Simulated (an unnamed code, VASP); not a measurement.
Rh in VASP and in the unnamed code

```
Rh
1.0
    -2.65726    0.00000    0.00000
    -1.32863   -2.30125    0.00000
     0.00000    0.00000   17.33376
Rh
8
Direct
  0.00000 0.00000 0.00000
  0.00000 0.00000 0.50000
  0.33333 0.33333 0.12500
  0.33333 0.33333 0.62500
  0.00000 0.00000 0.25000
  0.00000 0.00000 0.75000
  0.66667 0.66667 0.37500
  0.66667 0.66667 0.87500
```

Alike in both runs: task single point; functional LDA; k mesh 17 × 17 × 3; occupations gaussian, width 0.15 eV; no spin polarisation.

```csv
,VASP,unnamed code
version,VASP 6.6.1,unnamed code
potentials or method,"VASP PAW LDA potentials, release 64 (Rh_pv), cutoff 520 eV","scalar-relativistic, plane waves, PAW"
valence electrons in the cell,120,136
```

|  | VASP | unnamed code | unnamed code less VASP |
| --- | --- | --- | --- |
| gap on the k mesh at the Fermi level (eV) | none | none | - |
| pressure (GPa) | 0.9 | 0.1 | -0.79 |
| traceless stress, the component that is largest in VASP (GPa) | 0.11 | 0.11 | -0.002 |

LDA's correlation is that of Perdew and Zunger in VASP and of Perdew and Wang (1992) in the unnamed code. A gap of «none» marks a metal or a gap that the smearing closes. VASP's potentials hold 120 valence electrons a cell and the unnamed code's 136, so a difference there can come from the potentials and not from the codes.

Run times:

- unnamed code: 14 s of wall time on 4 threads of an Arm Neoverse N1, started by `dft run input.yaml --threads 4 --pin off --max-ram 8192MiB --backend cpu --events-out ev --progress --plain --runs-dir out`.

Each run was timed once on a shared host, so it is rough. A run may also have computed things that aren't shown. The unnamed code was a development build. These times show the scale of the cost.
